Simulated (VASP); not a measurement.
Wanted: the native input for a VASP 6.6.1 run.

```
Task                   : single point
Functional             : r2SCAN
Potentials or basis    : VASP PAW PBE potentials, release 64 (W_sv, S)
Cutoff                 : 520 eV
k mesh                 : 10 × 10 × 10
Occupations            : fermi-dirac, width 0.02 eV
Spin                   : no spin polarisation
Dipole correction      : no
Further INCAR settings : ALGO = Normal; EDIFF = 1e-07; NBANDS = 20
```

Crystal: WS2.

```
W S
1.0
     1.59860    0.92295    6.08710
    -1.59860    0.92295    6.08710
     0.00000   -1.84590    6.08710
W S
1 2
Direct
  0.00000 0.00000 0.00000
  0.24773 0.24773 0.24773
  0.75227 0.75227 0.75227
```

One way to write it, as run:

POSCAR

```
WS2
1.0
    1.5985959961      0.9229498287      6.0871024718
   -1.5985959961      0.9229498287      6.0871024718
    0.0000000000     -1.8458996574      6.0871024718
W S
1 2
Direct
    0.0000000000      0.0000000000      0.0000000000
    0.2477300226      0.2477300226      0.2477300226
    0.7522699774      0.7522699774      0.7522699774
```

INCAR.step1

```
PREC     = Accurate       # precision mode
ENCUT    = 520            # plane-wave cutoff, eV
ISMEAR   = -1             # smearing method
SIGMA    = 0.02           # smearing width, eV
LREAL    = False          # projectors in reciprocal space
LASPH    = True           # aspherical terms in the spheres
NELM     = 60             # most SCF steps
NBANDS   = 20             # bands
GGA      = PE             # functional
ALGO     = Normal         # electronic algorithm
EDIFF    = 1E-4           # SCF threshold, eV
LWAVE    = True           # write WAVECAR
LCHARG   = False          # write CHGCAR
```

INCAR.step2

```
PREC     = Accurate       # precision mode
ENCUT    = 520            # plane-wave cutoff, eV
EDIFF    = 1E-7           # SCF threshold, eV
ISMEAR   = -1             # smearing method
SIGMA    = 0.02           # smearing width, eV
LREAL    = False          # projectors in reciprocal space
LASPH    = True           # aspherical terms in the spheres
NELM     = 60             # most SCF steps
ALGO     = Normal         # electronic algorithm
ISIF     = 2              # what is computed and relaxed
LWAVE    = False          # write WAVECAR
LCHARG   = False          # write CHGCAR
METAGGA  = R2SCAN         # meta-GGA
LMIXTAU  = True         
NBANDS   = 20             # bands
ISTART   = 1
```

KPOINTS

```
Automatic mesh
0
Gamma
  10 10 10
```

Potentials or basis: VASP PAW PBE potentials, release 64 (W_sv, S).

Launch:

```sh
$ cat potpaw_PBE.64/W_sv/POTCAR potpaw_PBE.64/S/POTCAR > POTCAR
$ cp INCAR.step1 INCAR
$ mpirun -np 1 vasp_std > vasp.out
$ cp INCAR.step2 INCAR
$ mpirun -np 1 vasp_std > vasp.out
```

It gave:

| Property | Result |
| --- | --- |
| Pressure | 1.4 GPa |
| Largest force | 0.069 eV/Å |
| Band gap on the k mesh | zero (bands 13 and 14 overlap by 1.19 eV) |

Caveat: the PAW data sets were made with another functional, which shifts forces and pressure a little; spin-orbit coupling is left out, which moves the levels of the heavy elements.

Wall time 16 min on 1 thread of Intel(R) Xeon(R) Platinum 8488C (Sapphire Rapids) (shared host), peak memory 0.43 GiB.
